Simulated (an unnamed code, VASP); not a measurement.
# Two plane-wave programs on Bi2P3

```
Bi P
1.0
     4.98274    0.00000    0.00000
    -2.49137    4.31518    0.00000
     0.00000    0.00000    6.14054
Bi P
2 3
Direct
  0.00000 0.00000 0.00000
  0.00000 0.00000 0.50000
  0.66667 0.33333 0.18160
  0.66667 0.33333 0.81840
  0.33333 0.66667 0.00000
```

Alike in both runs: task relaxation of cell and atoms; functional PBE; k mesh 12 × 12 × 6; occupations gaussian, width 0.1 eV; no spin polarisation.

|  | VASP | unnamed code |
| --- | --- | --- |
| version | VASP 6.6.1 | unnamed code |
| potentials or method | VASP PAW PBE potentials, release 64 (Bi_d, P) | scalar-relativistic, plane waves, PAW |
| plane-wave cutoff (eV) | 600 | 420 |
| valence electrons in the cell | 45 | 45 |

VASP gave:

* gap on the k mesh at the Fermi level, each at its own relaxed structure (eV): none
* relaxed volume (Å³/atom): 26.26
* relaxed length of the cell vector where the two differ most in proportion (Å): 4.943

Task: Estimate the unnamed code's values.

Result: gap on the k mesh at the Fermi level, each at its own relaxed structure (eV): none; relaxed volume (Å³/atom): 26.19; relaxed length of the cell vector where the two differ most in proportion (Å): 4.934.

A gap of «none» marks a metal or a gap that the smearing closes.

Spin-orbit coupling is off throughout.

Run times:

- unnamed code: 82 s of wall time on 1 thread of an AMD EPYC 9R14 (Zen 4), started by `dft run input.yaml --threads 1 --pin off --max-ram 2560MiB --backend cpu --events-out ev --progress --plain --runs-dir out`.

Each run was timed once on a host shared with other jobs, which can slow it. The unnamed code's time covers its whole relaxation, of 6 steps. The unnamed code was a development build. These times show the scale of the cost.
